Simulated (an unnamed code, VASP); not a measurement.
**Two plane-wave programs on KMgF3**

INCAR

```
PREC = Accurate
ENCUT = 600
EDIFF = 1E-6
ISMEAR = 0
SIGMA = 0.05
LREAL = F
LASPH = T
NELM = 120
ALGO = Normal
ISIF = 2
LWAVE = F
LCHARG = F
GGA = PS
NBANDS = 24
GGA_COMPAT = F
```

Contents of KPOINTS:

```
Automatic mesh
0
Gamma
  6 6 6
```

File POSCAR:

```
KMgF3
1.0
    3.9973946675     -0.2103891930     -0.2103891930
   -0.2103891930      3.9973946675     -0.2103891930
   -0.2103891930     -0.2103891930      3.9973946675
K Mg F
1 1 3
Direct
    0.5000000000      0.5000000000      0.5000000000
    0.0000000000      0.0000000000      0.0000000000
    0.5000000000      0.0000000000      0.0000000000
    0.0000000000      0.5000000000      0.0000000000
    0.0000000000      0.0000000000      0.5000000000
```

Input for the unnamed code:

```yaml
crystal:
  lattice:
    - [3.9973946675, -0.210389193, -0.210389193]
    - [-0.210389193, 3.9973946675, -0.210389193]
    - [-0.210389193, -0.210389193, 3.9973946675]
  atoms:
    - { symbol: K, position: [0.5, 0.5, 0.5] }
    - { symbol: Mg, position: [0.0, 0.0, 0.0] }
    - { symbol: F, position: [0.5, 0.0, 0.0] }
    - { symbol: F, position: [0.0, 0.5, 0.0] }
    - { symbol: F, position: [0.0, 0.0, 0.5] }
basis:
  ecutwfc: 420
kpoints:
  mp_grid: { grid: [6, 6, 6] }
hamiltonian:
  xc: pbesol
scf:
  occupations: { method: gaussian, width: 0.05 }
output:
  forces: true
  stress: true
  eigenvalues: true
```

Alike in both runs: task single point; functional PBEsol; k mesh 6 × 6 × 6; occupations gaussian, width 0.05 eV; no spin polarisation.

```csv
,VASP,unnamed code
version,VASP 6.6.1,unnamed code
potentials or method,"VASP PAW PBE potentials, release 64 (K_sv, Mg, F)","scalar-relativistic, plane waves, PAW"
plane-wave cutoff (eV),600,420
valence electrons in the cell,32,40
```

VASP gave:

| Quantity | Value |
| --- | --- |
| gap on the k mesh at the Fermi level (eV) | 6.85 |
| least direct gap on the mesh (eV) | 6.95 |
| pressure (GPa) | 0.4 |
| traceless stress, the component that is largest in VASP (GPa) | 4.97 |

Estimate the unnamed code's values.

gap on the k mesh at the Fermi level (eV): 6.87; least direct gap on the mesh (eV): 6.98; pressure (GPa): 0.8; traceless stress, the component that is largest in VASP (GPa): 4.90.

VASP's potentials were made for PBE, not for PBEsol. VASP's potentials hold 32 valence electrons a cell and the unnamed code's 40, so a difference there can come from the potentials and not from the codes.

Time and hardware:

- unnamed code: 2.7 s of wall time on 1 thread of an Arm Neoverse V1, started by `dft run input.yaml --threads 1 --pin off --max-ram 2560MiB --backend cpu --events-out ev --progress --plain --runs-dir out`.

Each time is that of a single run on a shared host, so it is rough. A run may also have computed things that aren't shown. The unnamed code was a development build. These times show the scale of the cost.
